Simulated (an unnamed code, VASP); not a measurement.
# H: VASP beside the unnamed code

Contents of INCAR:

```
SYSTEM = H
PREC     = Accurate       ! precision mode
ENCUT    = 520            ! plane-wave cutoff, eV
EDIFF    = 1E-6           ! SCF threshold, eV
ISMEAR   = 0              ! smearing method
SIGMA    = 0.05           ! smearing width, eV
LREAL    = .False.        ! projectors in reciprocal space
LASPH    = .True.         ! aspherical terms in the spheres
NELM     = 150            ! most SCF steps
ALGO     = Normal         ! electronic algorithm
ISIF     = 2              ! what is computed and relaxed
LWAVE    = .False.        ! write WAVECAR
LCHARG   = .False.        ! write CHGCAR
ISPIN    = 2              ! spin polarisation
MAGMOM   = 1.05 1.05      ! initial moments
LORBIT   = 11             ! projections on sites
GGA      = PE             ! functional
NBANDS   = 12             ! bands
```

File KPOINTS:

```
regular mesh
0
Gamma
  6 6 6
  0 0 0
```

Contents of POSCAR:

```
H
1.0
    5.9645000000      0.0000000000      0.0000000000
   -2.9822500000      5.1654085209      0.0000000000
    0.0000000000      0.0000000000      4.1379000000
H
2
Direct
    0.3333333333      0.6666666667      0.2500000000
    0.6666666667      0.3333333333      0.7500000000
```

Input for the unnamed code:

```yaml
crystal:
  lattice:
    - [5.9645, 0.0, 0.0]
    - [-2.98225, 5.1654085209, 0.0]
    - [0.0, 0.0, 4.1379]
  atoms:
    - { symbol: H, position: [0.3333333333, 0.6666666667, 0.25], spin: 1.05 }
    - { symbol: H, position: [0.6666666667, 0.3333333333, 0.75], spin: 1.05 }
basis:
  ecutwfc: 520.0
kpoints:
  mp_grid: { grid: [6, 6, 6] }
hamiltonian:
  xc: pbe
scf:
  occupations: { method: gaussian, width: 0.05 }
output:
  forces: true
  stress: true
  eigenvalues: true
  populations: true
magnetization:
  spin_polarized: true
```

Alike in both runs: task single point; functional PBE; k mesh 6 × 6 × 6; occupations gaussian, width 0.05 eV; collinear spin.

|  | VASP | unnamed code |
| --- | --- | --- |
| version | VASP 6.6.1 | unnamed code |
| potentials or method | VASP PAW PBE potentials, release 64 (H) | scalar-relativistic, plane waves, PAW |
| plane-wave cutoff (eV) | 520 | 520 |
| valence electrons in the cell | 2 | 2 |

|  | VASP | unnamed code | unnamed code less VASP |
| --- | --- | --- | --- |
| gap on the k mesh at the Fermi level (eV) | 6.79 | 6.79 | +0.001 |
| least direct gap on the mesh (eV) | 7.15 | 7.15 | +0.001 |
| pressure (GPa) | 0.0 | 0.0 | +0.02 |
| net moment per atom (μB) | 1.00 | 1.00 | 0.000 |
| size of the moment on the site where the two differ most (μB) | 0.38 | 0.96 | +0.580 |

Site moments also hang on the region over which each program counts them. The unnamed code's warnings: nearly empty spin channel levels not settled, published levels not confirmed, stability check not made.

Cost of the runs:

- unnamed code: 15 s of wall time on 1 thread of an Arm Neoverse V1, started by `dft run input.yaml --threads 1 --pin off --max-ram 2048MiB --backend cpu --events-out ev --progress --plain --runs-dir out`.

Each run was timed once on a host shared with other jobs, which can slow it. A run may also have computed things that aren't shown. The unnamed code was a development build. These times show the scale of the cost.
